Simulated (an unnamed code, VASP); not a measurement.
## Ca3SbAs in VASP and in the unnamed code

```
CELL_PARAMETERS angstrom
5.49000 0.00000 0.00000
0.00000 5.49000 0.00000
0.00000 0.00000 5.49000
ATOMIC_POSITIONS crystal
Ca 0.00000 0.50000 0.50000
Ca 0.50000 0.00000 0.50000
Ca 0.50000 0.50000 0.00000
Sb 0.00000 0.00000 0.00000
As 0.50000 0.50000 0.50000
```

Alike in both runs: task single point; functional LDA; k mesh 6 × 6 × 6; occupations gaussian, width 0.03 eV; no spin polarisation.

|  | VASP | unnamed code |
| --- | --- | --- |
| version | VASP 6.6.1 | unnamed code |
| potentials or method | VASP PAW LDA potentials, release 64 (Ca_sv, Sb, As) | scalar-relativistic, plane waves, PAW |
| plane-wave cutoff (eV) | 520 | 420 |
| valence electrons in the cell | 40 | 60 |

```tsv
	VASP	unnamed code	unnamed code less VASP
gap on the k mesh at the Fermi level (eV)	0.26	0.25	-0.014
least direct gap on the mesh (eV)	0.26	0.25	-0.014
pressure (GPa)	-2.7	-2.8	-0.16
```

LDA's correlation is that of Perdew and Zunger in VASP and of Perdew and Wang (1992) in the unnamed code. VASP's potentials hold 40 valence electrons a cell and the unnamed code's 60, so a difference there can come from the potentials and not from the codes.

Neither program's run includes spin-orbit coupling.

Run times:

- unnamed code: 9.4 s of wall time on 1 thread (processor not recorded), started by `dft run input.yaml --threads 1 --pin off --max-ram 1228MiB --backend cpu --events-out ev --progress --plain --runs-dir out`.

Each time is that of a single run on a host shared with other jobs, which can slow it. A run may also have computed things that aren't shown. The unnamed code was a development build. These times show the scale of the cost.
